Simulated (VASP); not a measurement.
# Si4C5 in VASP: a series of runs

Si4C5 is run at these levels: PBE; tasks: single point.

Everything below comes from runs of VASP 6.6.1. Logs are shortened: lines on timing, memory, paths and dates and some standing lists are left out, and cuts for length are marked.

### Step 1. The cell of the first run

The cell holds a slab with vacuum, 9 atoms: a = 3.092 Å, b = 5.074 Å, c = 18.969 Å, α = 90.00°, β = 90.00°, γ = 90.00°.

### Step 2. Single point, PBE, collinear spin

Input file INCAR:

```
PREC = Accurate
ENCUT = 640
EDIFF = 1E-6
ISMEAR = 0
SIGMA = 0.05
LREAL = False
LASPH = True
NELM = 300
ALGO = Normal
ISIF = 2
LWAVE = False
LCHARG = False
ISPIN = 2
MAGMOM = 0 0 0 0 0 0 0 0 2
LORBIT = 11
LDIPOL = True
IDIPOL = 3
DIPOL = 0.5 0.5 0.323
GGA = PE
NBANDS = 32
GGA_COMPAT = False
NELMDL = -8
AMIX = 0.1
BMIX = 1E-4
AMIX_MAG = 0.4
BMIX_MAG = 1E-4
KPAR = 4
```

Input file KPOINTS:

```
regular mesh
0
Gamma
  9 5 1
```

Input file POSCAR:

```
Si4C5
1.0
    3.0920147294      0.0000000000      0.0000000000
    0.0000000000      5.0738209150      0.0000000000
    0.0000000000      0.0000000000     18.9686857271
Si C
4 5
Direct
    0.0000000000      0.9954360478      0.2108738611
    0.5000000000      0.4954360478      0.2579297184
    0.5000000000      0.9936728437      0.3565277199
    0.0000000000      0.4650509218      0.3853429993
    0.0000000000      0.6195639522      0.2108738611
    0.5000000000      0.1195639522      0.2579297184
    0.5000000000      0.6250367736      0.3569005385
    0.0000000000      0.1238202484      0.3937376492
    0.0000000000      0.6238202484      0.4766565299
```

Potentials or basis: VASP PAW PBE potentials, release 64 (Si, C).

On the command line:

```
$ cat potpaw_PBE.64/Si/POTCAR potpaw_PBE.64/C/POTCAR > POTCAR
$ mpirun -np 4 vasp_std > vasp.out
```

OUTCAR:

```text
PREC = Accurate
   ENCUT = 640
   EDIFF = 1E-6
   ISMEAR = 0
   LREAL = False
   LASPH = True
   NELM = 300
   ISIF = 2
   ISPIN = 2
   LORBIT = 11
   GGA = PE
   NELMDL = -8
   AMIX = 0.1
   AMIX_MAG = 0.4

 ion  position               nearest neighbor table
   1  0.000  0.995  0.211-   6 1.89   6 1.89   5 1.91   2 3.10   2 3.10   2 3.10   2 3.10
   2  0.500  0.495  0.258-   5 1.89   5 1.89   6 1.91   7 1.99   4 2.87   4 2.87   1 3.10   1 3.10
                             1 3.10   1 3.10   3 3.14
   3  0.500  0.994  0.357-   8 1.82   8 1.82   7 1.87   6 1.98   4 2.90   4 2.90   4 3.14   4 3.14
                             2 3.14
   4  0.000  0.465  0.385-   8 1.74   7 1.83   7 1.83   9 1.91   2 2.87   2 2.87   3 2.90   3 2.90
                             3 3.14   3 3.14
   5  0.000  0.620  0.211-   2 1.89   2 1.89   1 1.91
   6  0.500  0.120  0.258-   1 1.89   1 1.89   2 1.91   3 1.98
   7  0.500  0.625  0.357-   4 1.83   4 1.83   3 1.87   2 1.99
   8  0.000  0.124  0.394-   4 1.74   3 1.82   3 1.82
   9  0.000  0.624  0.477-   4 1.91

  LATTYP: Found a simple orthorhombic cell.
 ALAT       =     3.0920147294
 B/A-ratio  =     1.6409433198
 C/A-ratio  =     6.1347333008

  Lattice vectors:

 A1 = (   3.0920147294,   0.0000000000,   0.0000000000)
 A2 = (   0.0000000000,   5.0738209150,   0.0000000000)
 A3 = (   0.0000000000,   0.0000000000,  18.9686857271)

Analysis of symmetry for initial positions (statically):
=====================================================================
 Subroutine PRICEL returns:
 Original cell was already a primitive cell.

 Routine SETGRP: Setting up the symmetry group for a
 simple orthorhombic supercell.

 Subroutine GETGRP returns: Found  2 space group operations
 (whereof  2 operations were pure point group operations)
 out of a pool of  8 trial point group operations.

The static configuration has the point symmetry C_1h.

Analysis of symmetry for dynamics (positions and initial velocities):
=====================================================================
 Subroutine PRICEL returns:
 Original cell was already a primitive cell.

 Routine SETGRP: Setting up the symmetry group for a
 simple orthorhombic supercell.

 Subroutine GETGRP returns: Found  2 space group operations
 (whereof  2 operations were pure point group operations)
 out of a pool of  8 trial point group operations.

The dynamic configuration has the point symmetry C_1h.

Analysis of structural, dynamic, and magnetic symmetry:
=====================================================================
 Subroutine PRICEL returns:
 Original cell was already a primitive cell.

 Routine SETGRP: Setting up the symmetry group for a
 simple orthorhombic supercell.

 Subroutine GETGRP returns: Found  2 space group operations
 (whereof  2 operations were pure point group operations)
 out of a pool of  8 trial point group operations.

The overall configuration has the point symmetry C_1h.

 Subroutine INISYM returns: Found  2 space group operations
 (whereof  2 operations are pure point group operations),
 and found     1 'primitive' translations

----------------------------------------------------------------------------------------

                                     Primitive cell

  volume of cell :     297.5870

  direct lattice vectors                    reciprocal lattice vectors
     3.092014729  0.000000000  0.000000000     0.323413725  0.000000000  0.000000000
     0.000000000  5.073820915  0.000000000     0.000000000  0.197090125  0.000000000
     0.000000000  0.000000000 18.968685727     0.000000000  0.000000000  0.052718465

  length of vectors
     3.092014729  5.073820915 18.968685727     0.323413725  0.197090125  0.052718465

  position of ions in fractional coordinates (direct lattice)
     0.000000000  0.995436048  0.210873861
     0.500000000  0.495436048  0.257929718
     0.500000000  0.993672844  0.356527720
     0.000000000  0.465050922  0.385342999
     0.000000000  0.619563952  0.210873861
     0.500000000  0.119563952  0.257929718
     0.500000000  0.625036774  0.356900538
     0.000000000  0.123820248  0.393737649
     0.000000000  0.623820248  0.476656530

  ion indices of the primitive-cell ions
   primitive index   ion index
                 1           1
                 2           2
[... 67 lines left out ...]
   ENCUT  =  640.0 eV  47.04 Ry    6.86 a.u.   6.38 10.47 39.13*2*pi/ulx,y,z
   NELM   =    300;   NELMIN=  2; NELMDL= -8     # of ELM steps
   EDIFF  = 0.1E-05   stopping-criterion for ELM
   LREAL  =      F    real-space projection
   EDIFFG = 0.1E-04   stopping-criterion for IOM
   NSW    =      0    number of steps for IOM
   IBRION =     -1    ionic relax: 0-MD 1-quasi-New 2-CG
   NFREE  =      0    steps in history (QN), initial steepest desc. (CG)
   ISIF   =      2    stress and relaxation
   ISYM   =      2    0-nonsym 1-usesym 2-fastsym
   POTIM  = 0.5000    time-step for ionic-motion
   TEBEG  =    0.0;   TEEND  =   0.0 temperature during run
   PSTRESS=    0.0 pullay stress
   NELECT =      36.0000    total number of electrons
   NUPDOWN=      -1.0000    fix difference up-down
   EMIN   =  10.00;   EMAX   =-10.00  energy-range for DOS
   EFERMI =   0.00;   METHOD = LEGACY
   ISMEAR =     0;   SIGMA  =   0.05  broadening in eV -4-tet -1-fermi 0-gaus
   EFERMI_NEDOS =   21; number of points for ismear=-14 and -15
   IALGO  =     38    algorithm
   IMIX   =      4    mixing-type and parameters
     AMIX     =   0.10;   BMIX     =  0.00
     AMIX_MAG =   0.40;   BMIX_MAG =  0.00
  volume/ion in A,a.u.               =      33.07       223.14
  Fermi-wavevector in a.u.,A,eV,Ry     =   0.809663  1.530041  8.919359  0.655554
  Thomas-Fermi vector in A             =   1.918696
   LORBIT       =     11    0 simple, 1 ext, 2 COOP (PROOUT), +10 PAW based schemes
   GGA     = PE    functional components
   LHFCALC =     F    Hartree Fock is set to
   AEXX    =    0.0000 exact exchange contribution
   IVDW    =     0    specifies the selected vdW correction
   LEPSILON=     F    determine dielectric tensor
   LRPA    =     F    only Hartree local field effects (RPA)
 spin polarized calculation
 Gauss-broadening in eV      SIGMA  =   0.05
  energy-cutoff  :      640.00
  volume of cell :      297.59
 maximum number of plane-waves:     11015
 NGX is ok and might be reduce to    28

 dipolmoment           0.000000      0.000000     -0.005768 electrons x Angstroem

 number of electron      36.0000000 magnetization       0.2644521

 dipolmoment           0.000000      0.000000      0.164257 electrons x Angstroem

 Free energy of the ion-electron system (eV)
  ---------------------------------------------------
  ext. energy  EPLUGINS =         0.00000000
  ---------------------------------------------------
  free energy    TOTEN  =       -58.34197688 eV

  energy without entropy =      -58.33936487  energy(sigma->0) =      -58.34067087

 E-fermi :  -1.5547     XC(G=0):  -4.4975

 val. band max:       -1.5803362481   @ k =   0.2222   0.0000   0.0000
 cond. band min:      -1.5526901105   @ k =   0.1111   0.4000   0.0000
 fundamental gap:      0.0276461376
 Fermi energy:        -1.5547387777

 spin component 1

 k-point     1 :       0.0000    0.0000    0.0000
  band No.  band energies     occupation
      1     -16.9478      1.00000
      2     -15.0955      1.00000
      3     -13.3789      1.00000
      4     -11.9048      1.00000
      5     -11.5543      1.00000
      6     -10.1932      1.00000
[... 484 lines left out ...]
     29       5.3631      0.00000
     30       6.3113      0.00000
 Fermi energy:        -1.5547387777

 spin component 2

 k-point     1 :       0.0000    0.0000    0.0000
  band No.  band energies     occupation
      1     -16.9449      1.00000
      2     -15.0866      1.00000
      3     -13.3982      1.00000
      4     -11.9141      1.00000
      5     -11.2549      1.00000
      6     -10.1962      1.00000
[... 484 lines left out ...]
     29       5.3782      0.00000
     30       6.3218      0.00000
 [bands above 30 left out]

------------------------ aborting loop because EDIFF is reached ----------------------------------------

 vacuum level on the upper side and lower side of the slab       (xc-potential included)         0.877        -0.973

  FORCE on cell =-STRESS in cart. coord.  units (eV):
  Direction    XX          YY          ZZ          XY          YZ          ZX
  --------------------------------------------------------------------------------------
  -------------------------------------------------------------------------------------
  Total        2.2859543      0.0973117     -2.0577991      0.0000000      0.6965594      0.0000000
  in kB       12.3073399      0.5239162    -11.0789761      0.0000000      3.7502034      0.0000000
  external PRESSURE =       0.5840933 kB  Pullay stress =       0.0000000 kB

 VOLUME and BASIS-vectors are now :
 -----------------------------------------------------------------------------
  energy-cutoff  :      640.00
  volume of cell :      297.59
      direct lattice vectors                 reciprocal lattice vectors
     3.092014729  0.000000000  0.000000000     0.323413725  0.000000000  0.000000000
     0.000000000  5.073820915  0.000000000     0.000000000  0.197090125  0.000000000
     0.000000000  0.000000000 18.968685727     0.000000000  0.000000000  0.052718465

 POSITION                                       TOTAL-FORCE (eV/Angst)
 -----------------------------------------------------------------------------------
      0.00000      5.05066      4.00000         0.000000     -1.884735      1.963432
      1.54601      2.51375      4.89259         0.000000      0.783891     -2.276413
      1.54601      5.04172      6.76286         0.000000     -0.592005      0.205572
      0.00000      2.35959      7.30945         0.000000      1.690338      2.041383
      0.00000      3.14356      4.00000         0.000000      1.055814      1.307069
      1.54601      0.60665      4.89259         0.000000      0.333684     -1.024215
      1.54601      3.17132      6.76993         0.000000     -0.099242     -1.818336
      0.00000      0.62824      7.46869         0.000000     -1.593293     -0.435382
      0.00000      3.16515      9.04155         0.000000      0.305548      0.036890
 -----------------------------------------------------------------------------------
    total drift:                               -0.000000      0.001636      0.001787

  FREE ENERGIE OF THE ION-ELECTRON SYSTEM (eV)
  ---------------------------------------------------
  free  energy   TOTEN  =       -58.3419768803 eV

  energy  without entropy=      -58.3393648677  energy(sigma->0) =      -58.34067087

 vacuum level on the upper side and lower side of the slab         5.270         3.373

 total charge

# of ion       s       p       d       tot
------------------------------------------
    1        0.750   0.862   0.000   1.613
    2        0.711   0.921   0.000   1.633
    3        0.713   0.962   0.000   1.675
    4        0.728   1.066   0.000   1.794
    5        0.856   1.529   0.000   2.385
    6        0.853   1.627   0.000   2.480
    7        0.861   1.682   0.000   2.543
    8        0.866   1.656   0.000   2.522
    9        1.027   1.041   0.000   2.068
--------------------------------------------------
tot          7.365  11.347   0.000  18.712

 magnetization (x)

# of ion       s       p       d       tot
------------------------------------------
    1       -0.000   0.001   0.000   0.000
    2        0.002   0.006   0.000   0.009
    3        0.000   0.000   0.000   0.001
    4       -0.001  -0.002   0.000  -0.003
    5       -0.002  -0.014   0.000  -0.015
    6       -0.001  -0.005   0.000  -0.006
    7        0.005   0.010   0.000   0.015
    8       -0.006  -0.041   0.000  -0.047
    9        0.008   0.164   0.000   0.172
--------------------------------------------------
tot          0.005   0.120   0.000   0.125
```

Run time: 9.5 min. Hardware: 4 MPI ranks of Intel Xeon Platinum 8259CL at 2.50GHz (Skylake/Cascade Lake), shared host; peak memory 0.81 GiB.

Results:

```
Free energy                                           : -58.3420 eV
Largest force                                         : 2.722 eV/Å
Net moment                                            : 0.26 μB per cell
Site moments                                          : Si +0.00, +0.01, -0.00 (each value once); C -0.01, +0.01, -0.05, +0.17 (each value once) μB
Valence electrons inside the program's atomic spheres : Si 1.61, 1.63, 1.68, 1.79; C 2.38, 2.48, 2.54, 2.52, 2.07
```

Forces in eV/Å, atoms in the order of the input:
```
Si   0.000 -1.885  1.963
Si   0.000  0.784 -2.276
Si   0.000 -0.592  0.206
Si   0.000  1.690  2.041
C    0.000  1.056  1.307
C    0.000  0.334 -1.024
C    0.000 -0.099 -1.818
C    0.000 -1.593 -0.435
C    0.000  0.306  0.037
```

### Step 3. Single point, PBE, collinear spin

Input file INCAR:

```
SYSTEM = Si4C5
PREC = Accurate ; ENCUT = 520
EDIFF = 1E-6 ; ISMEAR = 0
SIGMA = 0.05 ; LREAL = .FALSE.
LASPH = .TRUE. ; NELM = 150
ALGO = Normal ; ISIF = 2
LWAVE = .FALSE. ; LCHARG = .FALSE.
ISPIN = 2 ; MAGMOM = 0 0 0 0 0 0 0 0 2
LORBIT = 11 ; LDIPOL = .TRUE.
IDIPOL = 3 ; DIPOL = 0.5 0.5 0.319
GGA = PE ; NBANDS = 32
```

Input file KPOINTS:

```
Automatic mesh
0
G
  9 5 1
  0 0 0
```

Edit POSCAR of step 2 so:

```diff
@@ -16,2 +16,2 @@
     0.0000000000      0.1238202484      0.3937376492
-    0.0000000000      0.6238202484      0.4766565299
+    0.5000000000      0.7904869151      0.4435742935
```

Potentials or basis: VASP PAW PBE potentials, release 64 (Si, C).

On the command line:

```
$ cat potpaw_PBE.64/Si/POTCAR potpaw_PBE.64/C/POTCAR > POTCAR
$ mpirun -np 1 vasp_std > vasp.out
```

Run time: 3.7 min. Hardware: 1 thread of Intel Xeon 6975P-C (Granite Rapids), shared host; peak memory 0.56 GiB.

It converged, with:

* Free energy: -58.4253 eV
* Largest force: 3.400 eV/Å
* Net moment: 0.16 μB per cell
* Site moments: Si +0.03, +0.00 (each value once); C -0.01, +0.00, +0.04 (each value once) μB
* Valence electrons inside the program's atomic spheres: Si 1.62, 1.69, 1.71 (each value once); C 2.39, 2.48, 2.55, 2.51, 2.12

Forces in eV/Å, atoms in the order of the input:
```
Si   0.000 -2.034  1.880
Si   0.000  0.837 -3.296
Si   0.000  1.179 -0.572
Si   0.000  1.013  2.185
C    0.000  1.160  1.642
C    0.000  0.307 -0.941
C    0.000  0.019 -0.170
C    0.000 -0.602 -0.746
C    0.000 -1.879  0.019
```

Levels at points of the mesh, in eV from the Fermi level:
Spin up:
```
           k point  band 16  band 17  band 18  band 19  band 20  band 21
(0.00, 0.00, 0.00)    -1.05    -0.57    -0.51     0.93     1.39     1.94
```
Spin down:
| k point | band 14 | band 15 | band 16 | band 17 | band 18 | band 19 | band 20 | band 21 | band 22 | band 23 |
| --- | --- | --- | --- | --- | --- | --- | --- | --- | --- | --- |
| (0.00, 0.00, 0.00) | -1.96 | -1.69 | -1.06 | -0.58 | -0.47 | 1.06 | 1.42 | 1.97 | 2.73 | 3.64 |

### Step 4. Single point, PBE, collinear spin

Input file INCAR:

```
ALGO = Normal ; DIPOL = 0.5 0.5 0.322
EDIFF = 1E-7 ; ENCUT = 520
GGA = PE ; IDIPOL = 3
ISIF = 2 ; ISMEAR = 0
ISPIN = 2 ; LASPH = True
LCHARG = False ; LDIPOL = True
LORBIT = 11 ; LREAL = False
LWAVE = False ; MAGMOM = 0 0 0 0 0 0 0 0 2
NBANDS = 32 ; NELM = 150
PREC = Accurate ; SIGMA = 0.05
```

Input file KPOINTS:

```
k-points
0
Gamma
  9 5 1
```

Edit POSCAR of step 3 so:

```diff
@@ -16,2 +16,2 @@
     0.0000000000      0.1238202484      0.3937376492
-    0.5000000000      0.7904869151      0.4435742935
+    0.5000000000      0.2904869151      0.4677641400
```

On the command line:

```
$ cat potpaw_PBE.64/Si/POTCAR potpaw_PBE.64/C/POTCAR > POTCAR
$ mpirun -np 1 vasp_std > vasp.out
```

It took 5.1 min on 1 thread of Intel Xeon 6975P-C (Granite Rapids), shared host; peak memory 0.56 GiB.

It converged, with:

```
Free energy                                           : -57.9252 eV
Largest force                                         : 2.828 eV/Å
Net moment                                            : 1.47 μB per cell
Site moments                                          : Si +0.04, +0.01, +0.02 (each value once); C +0.01, +0.07, +0.02, +0.56 (each value once) μB
Valence electrons inside the program's atomic spheres : Si 1.62, 1.63, 1.67, 1.71; C 2.39, 2.48, 2.55, 2.52, 2.05
```

Forces in eV/Å, atoms in the order of the input:
```
Si   0.000 -1.929  1.694
Si   0.000  0.879 -2.688
Si   0.000 -1.305 -1.166
Si   0.000  1.600  1.836
C    0.000  0.983  1.556
C    0.000  0.395 -0.339
C    0.000  0.336 -1.070
C    0.000 -0.878  0.192
C    0.000 -0.083 -0.015
```

Levels at points of the mesh, in eV from the Fermi level:
Spin up:
| k point | band 17 | band 18 | band 19 | band 20 | band 21 | band 22 |
| --- | --- | --- | --- | --- | --- | --- |
| (0.00, 0.00, 0.00) | -0.79 | -0.66 | 0.58 | 0.71 | 1.02 | 2.86 |
Spin down:
```csv
k point,band 13,band 14,band 15,band 16,band 17,band 18,band 19,band 20,band 21,band 22
"(0.00, 0.00, 0.00)",-2.54,-2.24,-1.85,-0.88,-0.64,0.48,0.96,1.28,1.51,3.07
```

Caveat: a moment this small can come from the mesh or the smearing.

### Step 5. Summary

```tsv
cell	cutoff (eV)	second try	gap on the mesh (eV)	moment (μB)	largest force (eV/Å)
as given, atomic positions A	640	not_converged	none	0.26	2.72
as given, atomic positions B	520	-	none	0.16	3.40
as given, atomic positions C	520	-	none	1.47	2.83
```

Alike in all rows: task single point; level PBE; potentials or basis VASP PAW PBE potentials, release 64 (Si, C); spin collinear; k mesh 9 × 5 × 1; smearing gaussian 0.05 eV.

Caveats: a moment this small can come from the mesh or the smearing (at least some runs).

Total energies depend on the potentials used, so only differences within one code and one set of settings carry meaning.

The gap in the log of VASP goes by the Fermi energy; the results here count the filled bands.